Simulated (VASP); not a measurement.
Cl, 4 atoms in the cell. Symmetry: Cmce, No. 64, orthorhombic system. Conventional cell: a = 8.410 Å, b = 5.668 Å, c = 9.652 Å, α = 90.00°, β = 90.00°, γ = 90.00°. Cl (site symmetry m) has 1 Cl at 2.01 Å within 2.7 Å. 

| Property | Result |
| --- | --- |
| Program | VASP 6.6.1 |
| Task | single point |
| Functional | revPBE |
| Potentials or basis | VASP PAW PBE potentials, release 64 (Cl) |
| Cutoff | 520 eV |
| k mesh | 7 × 7 × 4 |
| Occupations | fermi-dirac, width 0.05 eV |
| Spin | no spin polarisation |
| Dipole correction | no |
| Further INCAR settings | ALGO = Normal; EDIFF = 1e-06; NBANDS = 22 |

Potentials or basis: VASP PAW PBE potentials, release 64 (Cl).

Launch:

```console
$ cat potpaw_PBE.64/Cl/POTCAR > POTCAR
$ mpirun -np 1 vasp_std > vasp.out
```

Hardware: 1 thread of Intel(R) Xeon(R) Platinum 8488C (Sapphire Rapids), on a shared host.

Task: How long does it take, and how much memory?

Result: Run time: 2.8 min on 1 thread of Intel(R) Xeon(R) Platinum 8488C (Sapphire Rapids), on a shared host, peak memory 0.4 GiB. Counts: scf iterations 13, k points 48.
